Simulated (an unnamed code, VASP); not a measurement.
# Two plane-wave programs on Zr2BiN2

```
Zr Bi N
1.0
     4.50776    0.00000    0.00000
     0.00000    4.50776    0.00000
     0.00000    0.00000    4.43833
Zr Bi N
2 1 2
Direct
  0.50000 0.00000 0.00000
  0.00000 0.50000 0.00000
  0.50000 0.50000 0.00000
  0.50000 0.00000 0.50000
  0.00000 0.50000 0.50000
```

Alike in both runs: task relaxation of cell and atoms; functional PBE; k mesh 4 × 4 × 4; occupations gaussian, width 0.1 eV; no spin polarisation.

|  | VASP | unnamed code |
| --- | --- | --- |
| version | VASP 6.6.1 | unnamed code |
| potentials or method | VASP PAW PBE potentials, release 64 (Zr_sv, Bi_d, N), cutoff 600 eV | scalar-relativistic, plane waves, PAW |
| valence electrons in the cell | 49 | 49 |

|  | VASP | unnamed code | unnamed code less VASP |
| --- | --- | --- | --- |
| gap on the k mesh at the Fermi level, each at its own relaxed structure (eV) | none | none | - |
| relaxed volume (Å³/atom) | 27.82 | 29.03 | +1.216 |
| relaxed length of the cell vector where the two differ most in proportion (Å) | 5.885 | 6.028 | +0.1428 |

A gap of «none» marks a metal or a gap that the smearing closes.

Neither program's run includes spin-orbit coupling. Noted on VASP's run: the volume moved by over 15 %.

Time and hardware:

- unnamed code: 40 s of wall time on 1 thread of an Intel Xeon Platinum 8488C (Sapphire Rapids), started by `dft run input.yaml --threads 1 --pin off --max-ram 2560MiB --backend cpu --events-out ev --progress --plain --runs-dir out`.

Each time is that of a single run on a shared host, so it is rough. The unnamed code's time covers its whole relaxation, of 13 steps. The unnamed code was a development build. These times show the scale of the cost.
